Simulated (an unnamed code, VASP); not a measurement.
# WC in VASP and in the unnamed code

```
CELL_PARAMETERS angstrom
2.97409 0.00000 0.00000
-1.48704 2.57564 0.00000
0.00000 0.00000 11.04734
ATOMIC_POSITIONS crystal
W 0.33333 0.66667 0.87707
W 0.66667 0.33333 0.12293
W 0.66667 0.33333 0.37707
W 0.33333 0.66667 0.62293
C 0.66667 0.33333 0.75000
C 0.00000 0.00000 0.00000
C 0.33333 0.66667 0.25000
C 0.00000 0.00000 0.50000
```

Alike in both runs: functional PBE; k mesh 6 × 6 × 2; occupations gaussian, width 0.1 eV; no spin polarisation.

The unnamed code relaxed the structure, and its values are those at the end. VASP's run is a single point on that final structure, the one shown.

|  | VASP | unnamed code |
| --- | --- | --- |
| version | VASP 6.6.1 | unnamed code |
| potentials or method | VASP PAW PBE potentials, release 64 (W_sv, C) | scalar-relativistic, plane waves, PAW |
| plane-wave cutoff (eV) | 520 | 420 |
| valence electrons in the cell | 72 | 72 |

```tsv
	VASP	unnamed code	unnamed code less VASP
gap on the k mesh at the Fermi level (eV)	none	none	-
pressure (GPa)	0.8	-0.2	-0.97
```

A gap of «none» marks a metal or a gap that the smearing closes.

The k mesh is coarse, so the values compare programs but aren't converged. Neither program's run includes spin-orbit coupling.

Time and hardware:

- unnamed code: 26 s of wall time on 1 thread of an Arm Neoverse V1, started by `dft run input.yaml --threads 1 --pin off --max-ram 2560MiB --backend cpu --events-out ev --progress --plain --runs-dir out`.

Each time is that of a single run on a shared host, so it is rough. The unnamed code's time covers its whole relaxation, of 7 steps. The unnamed code was a development build.
